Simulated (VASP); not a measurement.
HgS, 2 atoms in the cell. The structure is cubic, space group F-43m (No. 216). Conventional cell: a = 5.876 Å, b = 5.876 Å, c = 5.876 Å, α = 90.00°, β = 90.00°, γ = 90.00°. Hg (site symmetry -43m) has 4 S at 2.54 Å within 3.4 Å. S (site symmetry -43m) has 4 Hg at 2.54 Å within 3.4 Å. 

```yaml
Program: VASP 6.6.1
Task: elastic constants
Functional: PBEsol
Potentials_or_basis: VASP PAW PBE potentials, release 64 (Hg, S)
Cutoff: 500 eV
k_mesh: 14 × 14 × 14
Occupations: fermi-dirac, width 0.08 eV
Spin: no spin polarisation
Dipole_correction: no
Ions_in_elastic_constants: relaxed
Further_INCAR_settings: ALGO = Normal; EDIFF = 1e-08; NBANDS = 16; IBRION = 6; POTIM = 0.015; NSW = 1; ISIF = 3
```

Potentials or basis: VASP PAW PBE potentials, release 64 (Hg, S).

Run with:

```bash
$ cat potpaw_PBE.64/Hg/POTCAR potpaw_PBE.64/S/POTCAR > POTCAR
$ mpirun -np 1 vasp_std > vasp.out
```

Hardware: 1 thread of Intel(R) Xeon(R) Platinum 8259CL CPU @ 2.50GHz (Skylake/Cascade Lake), with other jobs on the host.

Q: Estimate the wall time of this run.

A: Run time: 94 min on 1 thread of Intel(R) Xeon(R) Platinum 8259CL CPU @ 2.50GHz (Skylake/Cascade Lake), on a shared host, peak memory 0.93 GiB. Counts: scf iterations 184, k points 104.
